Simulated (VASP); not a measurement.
# Co (Cmcm) in VASP: relaxation of cell and atoms with PBE

Aim: the relaxation of cell and atoms of Co with PBE.

Everything below comes from runs of VASP 6.6.1. Logs are shortened: lines on timing, memory, paths and dates and some standing lists are left out, and cuts for length are marked.

### Step 1. The cell of the first run

The typed cell holds 2 atoms: a = 2.999 Å, b = 2.999 Å, c = 4.910 Å, α = 90.00°, β = 90.00°, γ = 70.27°.

This isn't the form of Co at room conditions, which is hcp.

### Step 2. Relaxation of cell and atoms, PBE, collinear spin, ferromagnetic start

The input, INCAR:

```
SYSTEM = Co
  ALGO = Fast
  EDIFF = 1E-7
  EDIFFG = -0.05
  ENCUT = 600
  GGA = PE
  IBRION = 2
  ISIF = 3
  ISMEAR = 0
  ISPIN = 2
  LASPH = .TRUE.
  LCHARG = .FALSE.
  LMAXMIX = 4
  LORBIT = 11
  LREAL = .FALSE.
  LWAVE = .FALSE.
  MAGMOM = 2.33 2.33
  NELM = 150
  NSW = 80
  PREC = Accurate
  SIGMA = 0.1
```

The input, KPOINTS:

```
k-points
0
G
  8 8 4
  0 0 0
```

The input, POSCAR:

```
Co
1.0
    2.4526882437     -1.7259802144      0.0000000000
    2.4526882437      1.7259802144      0.0000000000
    0.0000000000      0.0000000000      4.9101939246
Co
2
Direct
    0.7498240020      0.2501759980      0.2500000000
    0.2501759980      0.7498240020      0.7500000000
```

Potentials or basis: VASP PAW PBE potentials, release 64 (Co).

Run with:

```bash
$ cat potpaw_PBE.64/Co/POTCAR > POTCAR
$ mpirun -np 1 vasp_std > vasp.out
```

OUTCAR:

```text
SYSTEM = Co
   EDIFF = 1E-7
   EDIFFG = -0.05
   ENCUT = 600
   GGA = PE
   IBRION = 2
   ISIF = 3
   ISMEAR = 0
   ISPIN = 2
   LASPH = .TRUE.
   LORBIT = 11
   LREAL = .FALSE.
   NELM = 150
   NSW = 80
   PREC = Accurate

 ion  position               nearest neighbor table
   1  0.750  0.250  0.250-   2 3.00   2 3.00   2 3.00   2 3.00
   2  0.250  0.750  0.750-   1 3.00   1 3.00   1 3.00   1 3.00

  LATTYP: Found a base centered orthorhombic cell.
 ALAT       =     3.4519604288
 B/A-ratio  =     1.4210407647
 C/A-ratio  =     1.4224363303

  Lattice vectors:

 A1 = (  -2.4526882437,  -1.7259802144,   0.0000000000)
 A2 = (   2.4526882437,  -1.7259802144,   0.0000000000)
 A3 = (   0.0000000000,   0.0000000000,   4.9101939246)

Analysis of symmetry for initial positions (statically):
=====================================================================
 Subroutine PRICEL returns:
 Original cell was already a primitive cell.

 Routine SETGRP: Setting up the symmetry group for a
 base centered orthorhombic supercell.

 Subroutine GETGRP returns: Found  8 space group operations
 (whereof  4 operations were pure point group operations)
 out of a pool of  8 trial point group operations.

The static configuration has the point symmetry C_2h.
 The point group associated with its full space group is D_2h.

Analysis of symmetry for dynamics (positions and initial velocities):
=====================================================================
 Subroutine PRICEL returns:
 Original cell was already a primitive cell.

 Routine SETGRP: Setting up the symmetry group for a
 base centered orthorhombic supercell.

 Subroutine GETGRP returns: Found  8 space group operations
 (whereof  4 operations were pure point group operations)
 out of a pool of  8 trial point group operations.

The dynamic configuration has the point symmetry C_2h.
 The point group associated with its full space group is D_2h.

Analysis of structural, dynamic, and magnetic symmetry:
=====================================================================
 Subroutine PRICEL returns:
 Original cell was already a primitive cell.

 Routine SETGRP: Setting up the symmetry group for a
 base centered orthorhombic supercell.

 Subroutine GETGRP returns: Found  8 space group operations
 (whereof  4 operations were pure point group operations)
 out of a pool of  8 trial point group operations.

The overall configuration has the point symmetry C_2h.
 The point group associated with its full space group is D_2h.

 Subroutine INISYM returns: Found  8 space group operations
 (whereof  4 operations are pure point group operations),
 and found     1 'primitive' translations

----------------------------------------------------------------------------------------

                                     Primitive cell

  volume of cell :      41.5726

  direct lattice vectors                    reciprocal lattice vectors
     2.452688244 -1.725980214  0.000000000     0.203857951 -0.289690459  0.000000000
     2.452688244  1.725980214  0.000000000     0.203857951  0.289690459  0.000000000
     0.000000000  0.000000000  4.910193925     0.000000000  0.000000000  0.203657944

  length of vectors
     2.999114423  2.999114423  4.910193925     0.354229623  0.354229623  0.203657944

  position of ions in fractional coordinates (direct lattice)
     0.749824002  0.250175998  0.250000000
     0.250175998  0.749824002  0.750000000

  ion indices of the primitive-cell ions
   primitive index   ion index
                 1           1
                 2           2

----------------------------------------------------------------------------------------

 KPOINTS: k-points

Automatic generation of k-mesh.
 Grid dimensions read from file:
 generate k-points for:    8    8    4

 Generating k-lattice:

  Cartesian coordinates                     Fractional coordinates (reciprocal lattice)
     0.025482244 -0.036211307  0.000000000     0.125000000  0.000000000  0.000000000
     0.025482244  0.036211307  0.000000000     0.000000000  0.125000000  0.000000000
     0.000000000  0.000000000  0.050914486     0.000000000  0.000000000  0.250000000

  Length of vectors
     0.044278703  0.044278703  0.050914486

  Shift w.r.t. Gamma in fractional coordinates (k-lattice)
     0.000000000  0.000000000  0.000000000

 Subroutine IBZKPT returns following result:
 ===========================================

 Found     63 irreducible k-points:

 Following reciprocal coordinates:
            Coordinates               Weight
  0.000000  0.000000  0.000000      1.000000
  0.125000  0.000000  0.000000      4.000000
  0.250000  0.000000  0.000000      4.000000
  0.375000  0.000000  0.000000      4.000000
  0.500000  0.000000  0.000000      2.000000
  0.125000  0.125000  0.000000      2.000000
[... 16 lines left out ...]
  0.125000  0.000000  0.250000      8.000000
  0.250000  0.000000  0.250000      8.000000
 [... further k-points ...]
   k-points           NKPTS =     63   k-points in BZ     NKDIM =     63   number of bands    NBANDS=     15
   number of dos      NEDOS =    301   number of ions     NIONS =      2
   total plane-waves  NPLWV =  23040
   dimension x,y,z NGX =    24 NGY =   24 NGZ =   40
   dimension x,y,z NGXF=    48 NGYF=   48 NGZF=   80
   ions per type =               2
   NGX,Y,Z   is equivalent  to a cutoff of  13.30, 13.30, 13.54 a.u.
   NGXF,Y,Z  is equivalent  to a cutoff of  26.61, 26.61, 27.09 a.u.
 SYSTEM =  Co
   PREC   = accura    normal or accurate (medium, high low for compatibility)
   ISTART =      0    job   : 0-new  1-cont  2-samecut
   ICHARG =      2    charge: 1-file 2-atom 10-const
   ISPIN  =      2    spin polarized calculation?
   LNONCOLLINEAR =      F non collinear calculations
   LSORBIT =      F    spin-orbit coupling
   LASPH  =      T    aspherical Exc in radial PAW
   ENCUT  =  600.0 eV  44.10 Ry    6.64 a.u.   5.99  5.99  9.81*2*pi/ulx,y,z
   NELM   =    150;   NELMIN=  2; NELMDL= -5     # of ELM steps
   EDIFF  = 0.1E-06   stopping-criterion for ELM
   LREAL  =      F    real-space projection
   EDIFFG = -.5E-01   stopping-criterion for IOM
   NSW    =     80    number of steps for IOM
   IBRION =      2    ionic relax: 0-MD 1-quasi-New 2-CG
   NFREE  =      1    steps in history (QN), initial steepest desc. (CG)
   ISIF   =      3    stress and relaxation
   ISYM   =      2    0-nonsym 1-usesym 2-fastsym
   POTIM  = 0.5000    time-step for ionic-motion
   TEBEG  =    0.0;   TEEND  =   0.0 temperature during run
   PSTRESS=    0.0 pullay stress
   NELECT =      18.0000    total number of electrons
   NUPDOWN=      -1.0000    fix difference up-down
   EMIN   =  10.00;   EMAX   =-10.00  energy-range for DOS
   EFERMI =   0.00;   METHOD = LEGACY
   ISMEAR =     0;   SIGMA  =   0.10  broadening in eV -4-tet -1-fermi 0-gaus
   EFERMI_NEDOS =   21; number of points for ismear=-14 and -15
   IALGO  =     68    algorithm
   IMIX   =      4    mixing-type and parameters
     AMIX     =   0.40;   BMIX     =  1.00
     AMIX_MAG =   1.60;   BMIX_MAG =  1.00
  volume/ion in A,a.u.               =      20.79       140.27
  Fermi-wavevector in a.u.,A,eV,Ry     =   1.238502  2.340430 20.869804  1.533887
  Thomas-Fermi vector in A             =   2.373025
   LORBIT       =     11    0 simple, 1 ext, 2 COOP (PROOUT), +10 PAW based schemes
   GGA     = PE    functional components
   LHFCALC =     F    Hartree Fock is set to
   AEXX    =    0.0000 exact exchange contribution
   IVDW    =     0    specifies the selected vdW correction
   LEPSILON=     F    determine dielectric tensor
   LRPA    =     F    only Hartree local field effects (RPA)
 conjugate gradient relaxation of ions
 spin polarized calculation
 RMM-DIIS sequential band-by-band and
 Gauss-broadening in eV      SIGMA  =   0.10
  energy-cutoff  :      600.00
  volume of cell :       41.57
 maximum number of plane-waves:      1406
   NGX = 11   NGY = 11   NGZ = 19

--------------------------------------- Ionic step        1  -------------------------------------------

 number of electron      17.9999990 magnetization       4.0657409

 Free energy of the ion-electron system (eV)
  ---------------------------------------------------
  ext. energy  EPLUGINS =         0.00000000
  ---------------------------------------------------
  free energy    TOTEN  =       -10.77192898 eV

  energy without entropy =      -10.74611646  energy(sigma->0) =      -10.75902272

 E-fermi :   3.7918     XC(G=0): -10.0270

 val. band max:        3.7904332107   @ k =   0.1250   0.1250   0.5000
 cond. band min:       3.7953678478   @ k =   0.5000   0.5000   0.2500
 fundamental gap:      0.0049346371
 Fermi energy:         3.7918497446

 spin component 1

 k-point     1 :       0.0000    0.0000    0.0000
  band No.  band energies     occupation
      1      -2.1675      1.00000
      2       0.3326      1.00000
      3       1.0349      1.00000
      4       1.3621      1.00000
      5       1.3660      1.00000
      6       1.3876      1.00000
      7       1.4075      1.00000
      8       1.4093      1.00000
      9       1.4428      1.00000
     10       1.5529      1.00000
[... 1835 lines left out ...]
  FREE ENERGIE OF THE ION-ELECTRON SYSTEM (eV)
  ---------------------------------------------------
  free  energy   TOTEN  =       -13.9185685714 eV

  energy  without entropy=      -13.9033544764  energy(sigma->0) =      -13.91096152

[... ionic steps 4 to 32 ...]

--------------------------------------- Ionic step       33  -------------------------------------------

 number of electron      18.0000003 magnetization       3.2760294

------------------------ aborting loop because EDIFF is reached ----------------------------------------

  FORCE on cell =-STRESS in cart. coord.  units (eV):
  Direction    XX          YY          ZZ          XY          YZ          ZX
  --------------------------------------------------------------------------------------
  -------------------------------------------------------------------------------------
  Total        1.0241123      1.1050301      1.0946654      0.0000000      0.0000000      0.0000000
  in kB       78.1667458     84.3429078     83.5518062      0.0000000      0.0000000      0.0000000
  external PRESSURE =      82.0204866 kB  Pullay stress =       0.0000000 kB
[... 57 lines left out ...]
  energy  without entropy=      -14.0237184139  energy(sigma->0) =      -14.03065907

--------------------------------------- Ionic step       35  -------------------------------------------

 number of electron      18.0000005 magnetization       3.3090756

 Free energy of the ion-electron system (eV)
  ---------------------------------------------------
  ext. energy  EPLUGINS =         0.00000000
  ---------------------------------------------------
  free energy    TOTEN  =       -14.04582638 eV

  energy without entropy =      -14.03093410  energy(sigma->0) =      -14.03838024

 E-fermi :  10.3318     XC(G=0): -13.3974

 val. band max:       10.3149281044   @ k =   0.3750   0.0000   0.0000
 cond. band min:      10.3362526511   @ k =  -0.3750   0.1250   0.0000
 fundamental gap:      0.0213245467
 Fermi energy:        10.3317678978

 spin component 1

 k-point     1 :       0.0000    0.0000    0.0000
  band No.  band energies     occupation
      1       1.3123      1.00000
      2       5.0210      1.00000
      3       5.6733      1.00000
      4       7.5982      1.00000
      5       7.6032      1.00000
      6       7.6452      1.00000
      7       8.6154      1.00000
      8       8.6417      1.00000
      9       9.4224      1.00000
     10       9.8143      1.00000
[... 884 lines left out ...]
  FREE ENERGIE OF THE ION-ELECTRON SYSTEM (eV)
  ---------------------------------------------------
  free  energy   TOTEN  =       -14.0458263761 eV

  energy  without entropy=      -14.0309340989  energy(sigma->0) =      -14.03838024

 reached required accuracy - stopping structural energy minimisation

 total charge

# of ion       s       p       d       tot
------------------------------------------
    1        0.489   0.525   7.255   8.268
    2        0.489   0.525   7.255   8.268
--------------------------------------------------
tot          0.977   1.050  14.509  16.536

 magnetization (x)

# of ion       s       p       d       tot
------------------------------------------
    1       -0.011  -0.041   1.719   1.668
    2       -0.011  -0.041   1.719   1.668
--------------------------------------------------
tot         -0.022  -0.081   3.439   3.336
```

Wall time 26 min (1 thread of Oxide Virtual Turin-like, shared host); peak memory 0.21 GiB.

What came out:

| Property | Result |
| --- | --- |
| Free energy | -14.0458 eV |
| Relaxed volume | 10.86 Å³/atom |
| Relaxed cell | a = 2.492 Å, b = 2.492 Å, c = 3.499 Å, α = 90.00°, β = 90.00°, γ = 89.95° |
| Space group after relaxing (to 0.1 Å) | Fm-3m (No. 225) |
| Energy gained by relaxing | 1636.9 meV/atom |
| Ionic steps | 35 |
| Pressure after relaxing | 0.2 GPa |
| Largest force after relaxing | 0.021 eV/Å |
| Net moment | 3.31 μB per cell |
| Site moments | Co +1.67 μB |
| Valence electrons inside the program's atomic spheres | Co 8.27 |

Forces on the atoms (eV/Å):
```
Co   0.000  0.021  0.000
Co   0.000 -0.021  0.000
```

Step by step:
| step | energy change (eV) | largest force (eV/Å) | pressure (GPa) | volume (Å³) |
| --- | --- | --- | --- | --- |
| 1 | 0.0000 | 0.0003 | -27.17 | 41.57 |
| 2 | -3.0057 | 0.0025 | -11.56 | 23.77 |
| 3 | -3.1466 | 0.0031 | 0.23 | 22.18 |
| 4 | -3.1443 | 0.0029 | -2.66 | 22.49 |
| 5 | -3.1461 | 0.0020 | -2.24 | 22.45 |
| 6 | -3.1469 | 0.0011 | -1.83 | 22.41 |
| 7 | -3.1484 | 0.0011 | -0.35 | 22.24 |
| 8 | -3.1486 | 0.0011 | 0.25 | 22.18 |
| 9 | -3.1486 | 0.0011 | 0.33 | 22.17 |
| 10 | -3.1489 | 0.0009 | 0.28 | 22.18 |
| 11 | -3.1496 | 0.0004 | 0.05 | 22.19 |
| 12 | -3.1498 | 0.0005 | -0.38 | 22.23 |
| 13 | -3.1501 | 0.0006 | -0.33 | 22.23 |
| 14 | -3.1508 | 0.0009 | -0.20 | 22.21 |
| 15 | -3.1522 | 0.0016 | 0.04 | 22.17 |
| 16 | -3.1570 | 0.0037 | 0.14 | 22.08 |
| 17 | -3.1786 | 0.0085 | 0.73 | 21.88 |
| 18 | -3.2315 | 0.0168 | 5.31 | 21.35 |
| 19 | -3.0660 | 0.0332 | 25.43 | 19.83 |
| 20 | -3.2434 | 0.0212 | 7.62 | 21.09 |
| 21 | -3.2008 | 0.0344 | 16.39 | 20.39 |
| 22 | -3.2441 | 0.0254 | 9.83 | 20.87 |
| 23 | -3.2406 | 0.0283 | 11.08 | 20.77 |
| 24 | -3.2407 | 0.0284 | 11.08 | 20.77 |
| 25 | -3.2410 | 0.0287 | 11.10 | 20.76 |
| 26 | -3.2413 | 0.0293 | 11.17 | 20.76 |
| 27 | -3.2408 | 0.0303 | 11.27 | 20.75 |
| 28 | -3.2413 | 0.0295 | 11.18 | 20.76 |
| 29 | -3.2417 | 0.0295 | 11.13 | 20.76 |
| 30 | -3.2427 | 0.0293 | 10.91 | 20.78 |
| 31 | -3.2447 | 0.0290 | 10.53 | 20.81 |
| 32 | -3.2486 | 0.0283 | 9.73 | 20.87 |
| 33 | -3.2554 | 0.0271 | 8.20 | 20.99 |
| 34 | -3.2657 | 0.0248 | 5.32 | 21.24 |
| 35 | -3.2739 | 0.0205 | 0.18 | 21.73 |

Final structure:
```yaml
crystal:
  lattice:
    - [1.76272, -1.76133, 0.00000]
    - [1.76272, 1.76133, 0.00000]
    - [0.00000, 0.00000, 3.49926]
  atoms:
    - { symbol: Co, position: [0.75078, 0.24922, 0.25000] }
    - { symbol: Co, position: [0.24922, 0.75078, 0.75000] }
```

Levels at points of the mesh, in eV from the Fermi level:
Spin up:
| k point | band 9 | band 10 | band 11 | band 12 | band 13 | band 14 |
| --- | --- | --- | --- | --- | --- | --- |
| (0.00, 0.00, 0.00) | -0.91 | -0.52 | -0.51 | 2.61 | 9.66 | 14.75 |
| (0.50, 0.00, 0.00) | -1.57 | -1.55 | 0.97 | 0.99 | 11.84 | 11.87 |
| (0.50, 0.50, 0.00) | -0.50 | -0.50 | 2.44 | 2.46 | 9.47 | 9.49 |
| (0.00, 0.00, 0.50) | -1.79 | -1.79 | -1.32 | -1.32 | 19.34 | 19.34 |
| (0.50, 0.00, 0.50) | -0.78 | -0.78 | -0.30 | -0.30 | 6.11 | 6.11 |
| (0.50, 0.50, 0.50) | -0.54 | -0.54 | 7.93 | 7.93 | 7.95 | 7.95 |
Spin down:
```tsv
k point	band 4	band 5	band 6	band 7	band 8	band 9	band 10	band 11	band 12	band 13
(0.00, 0.00, 0.00)	-1.18	-1.17	-1.11	0.29	0.35	1.19	1.28	1.29	2.65	10.60
(0.50, 0.00, 0.00)	-2.07	-1.69	-1.67	-0.28	-0.28	0.11	0.13	2.46	2.48	12.38
(0.50, 0.50, 0.00)	-3.40	1.20	1.20	1.28	1.28	1.30	1.30	2.47	2.49	10.41
(0.00, 0.00, 0.50)	-2.32	-0.56	-0.56	-0.16	-0.16	-0.16	-0.16	0.73	0.73	19.68
(0.50, 0.00, 0.50)	-1.18	-1.12	-1.12	-0.32	-0.32	1.12	1.12	1.13	1.13	7.12
(0.50, 0.50, 0.50)	-2.15	-2.14	-2.14	0.18	0.18	1.28	1.28	8.45	8.45	8.47
```

Caveat: the volume moved by over 15 % at a fixed basis, so the end points are rough; the relaxation stopped at a loose force limit of 0.05 eV/Å, so its end isn't a converged minimum.
